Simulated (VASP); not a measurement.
Input of a VASP 6.6.1 run:

File INCAR:

```
SYSTEM = BaZn4
PREC = Accurate ; ENCUT = 400
EDIFF = 1E-6 ; ISMEAR = -1
SIGMA = 0.1 ; LREAL = .False.
LASPH = .True. ; NELM = 120
ALGO = Normal ; ISIF = 2
LWAVE = .False. ; LCHARG = .False.
GGA = PE ; NBANDS = 37
GGA_COMPAT = .False.
```

KPOINTS

```
regular mesh
0
Gamma
  4 4 3
  0 0 0
```

File POSCAR:

```
BaZn4
1.0
   -0.0278810000      4.2732480000      0.0060120000
    4.2450920000     -0.0278810000     -0.0289540000
    2.1429250000      2.1155580000     -5.0049800000
Zn Ba
4 1
Direct
    0.7185248832      0.2922841424      0.4870450984
    0.2589716820      0.7310637889      0.5045777839
    0.3866604424      0.3979980356      0.2312121062
    0.6137697764      0.6651745503      0.7620524997
   -0.0064812240      0.0250501911      0.0004614867
```

Potentials or basis: VASP PAW PBE potentials, release 64 (Zn, Ba_sv).

Launch:

```console
$ cat potpaw_PBE.64/Zn/POTCAR potpaw_PBE.64/Ba_sv/POTCAR > POTCAR
$ mpirun -np 1 vasp_std > vasp.out
```

Question: What does it give for the band gap on the k mesh?

Answer: Zero (bands 29 and 30 overlap by 1.70 eV).

Question: Estimate the largest force.

Answer: 1.130 eV/Å.

Stress tensor (GPa, compression positive):
```
16.28  0.21  0.31
 0.21 16.99 -1.53
 0.31 -1.53 15.25
```

Caveat: the k points lie up to 0.42 Å⁻¹ apart, too coarse for converged energies and pressures of a metal; spin-orbit coupling is left out, which moves the levels of the heavy elements; forces of over 1 eV/Å act on the atoms, so gaps and moduli don't describe the material at rest.

Cost: the PBE single point behind this (5 atoms in its input) needed 61 s (wall time) on one MPI rank of Intel Xeon 8481C. The host was shared with other jobs, which can slow a run.
